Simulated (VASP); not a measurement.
A run of VASP 6.6.1 is set up as follows.

File INCAR:

```
PREC = Accurate
ENCUT = 400
EDIFF = 1E-6
ISMEAR = 0
SIGMA = 0.04
LREAL = False
LASPH = True
NELM = 120
ALGO = Normal
ISIF = 2
LWAVE = False
LCHARG = False
LDIPOL = True
IDIPOL = 3
DIPOL = 0.5 0.5 0.640
GGA = PS
IVDW = 13
NBANDS = 12
GGA_COMPAT = False
NELMDL = -8
```

The input KPOINTS:

```
regular mesh
0
Gamma
  12 12 1
```

POSCAR

```
As
1.0
    3.5256610181      0.0000000000      0.0000000000
   -1.7628305090      3.0533120068      0.0000000000
    0.0000000000      0.0000000000     23.2200000000
As
2
Direct
    0.3333333333      0.6666666667      0.6100677671
    0.6666666667      0.3333333333      0.6702390268
```

Potentials or basis: VASP PAW PBE potentials, release 64 (As).

Launch:

```console
$ cat potpaw_PBE.64/As/POTCAR > POTCAR
$ mpirun -np 1 vasp_std > vasp.out
```

(1) What does it give for the band gap on the k mesh?

(2) Predict the dispersion energy per atom.

(3) Predict the largest force.

Answers

(1) 1.42 eV (least direct gap 2.12 eV).

(2) -0.119 eV.

(3) 0.068 eV/Å.

Caveat: the PAW data sets were made with another functional, which shifts forces and pressure a little.

The PBEsol+D4 single point behind this (2 atoms in its input) needed 65 s of wall time on one MPI rank of Intel Xeon (Emerald Rapids). The host was shared with other jobs, which can slow a run.
